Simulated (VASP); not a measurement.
Hf4B3, 7 atoms in the cell. It takes space group P4mm (No. 99, tetragonal). Conventional cell: a = 4.030 Å, b = 4.030 Å, c = 6.756 Å, α = 90.00°, β = 90.00°, γ = 90.00°. Within 3.2 Å of Hf (site symmetry 4mm) lie 5 B at 2.39 to 2.55 Å and 4 Hf at 2.86 Å. Hf (site symmetry 4mm) has 4 B at 2.74 Å and 8 Hf at 2.86 to 3.15 Å within 3.6 Å. Within 3.4 Å of Hf (site symmetry 2mm) lie 3 B at 2.47 to 2.61 Å and 8 Hf at 2.85 to 3.38 Å. B (site symmetry 4mm) has 4 B at 2.17 Å and 5 Hf at 2.39 to 2.61 Å within 2.9 Å. Within 2.9 Å of B (site symmetry 2mm) lie 6 B at 2.17 to 2.85 Å and 5 Hf at 2.47 to 2.74 Å. The cell was generated, and may not be a known phase.

* Program: VASP 6.6.1
* Task: single point
* Functional: PBE
* Potentials or basis: VASP PAW PBE potentials, release 64 (Hf_pv, B)
* Cutoff: 500 eV
* k mesh: 4 × 4 × 3
* Occupations: gaussian, width 0.2 eV
* Spin: no spin polarisation
* Dipole correction: no
* Further INCAR settings: ALGO = Normal; EDIFF = 1e-06; NBANDS = 34

Potentials or basis: VASP PAW PBE potentials, release 64 (Hf_pv, B).

Run with:

```console
$ cat potpaw_PBE.64/Hf_pv/POTCAR potpaw_PBE.64/B/POTCAR > POTCAR
$ mpirun -np 1 vasp_std > vasp.out
```

Hardware: 1 thread of Intel Xeon 8481C, with other jobs on the host.

Question: How long does it take, and how much memory?

Answer: It took 66 s on 1 thread of Intel Xeon 8481C, with other jobs on the host, peak memory 0.21 GiB. Counts: scf iterations 17, k points 12.
